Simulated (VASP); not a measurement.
Input of a VASP 6.6.1 run:

The input INCAR:

```
SYSTEM = GaN
PREC = Accurate ; ENCUT = 520
EDIFF = 1E-6 ; ISMEAR = 0
SIGMA = 0.04 ; LREAL = .FALSE.
LASPH = .TRUE. ; NELM = 120
ALGO = Normal ; ISIF = 2
LWAVE = .FALSE. ; LCHARG = .FALSE.
LDIPOL = .TRUE. ; IDIPOL = 3
DIPOL = 0.5 0.5 0.641 ; GGA = CA
NBANDS = 16 ; GGA_COMPAT = .FALSE.
NELMDL = -8
```

Contents of KPOINTS:

```
Automatic mesh
0
G
  12 12 1
  0 0 0
```

File POSCAR:

```
GaN
1.0
    3.2137010624      0.0000000000      0.0000000000
   -1.6068505312      2.7831467602      0.0000000000
    0.0000000000      0.0000000000     21.1200000000
Ga N
1 1
Direct
    0.3333333333      0.6666666667      0.6403639855
    0.0000000000      0.0000000000      0.6423208023
```

Potentials or basis: VASP PAW LDA potentials, release 64 (Ga_d, N).

Run with:

```sh
$ cat potpaw_LDA.64/Ga_d/POTCAR potpaw_LDA.64/N/POTCAR > POTCAR
$ mpirun -np 1 vasp_std > vasp.out
```

(1) Predict the largest force.

(2) Predict the band gap on the k mesh.

## Answers

(1) 0.183 eV/Å.

(2) 2.13 eV, indirect (least direct gap 2.48 eV).

Cost: the LDA single point behind this (2 atoms in its input) needed 2.6 min on one MPI rank of Intel Xeon 8259CL. The host was shared with other jobs.
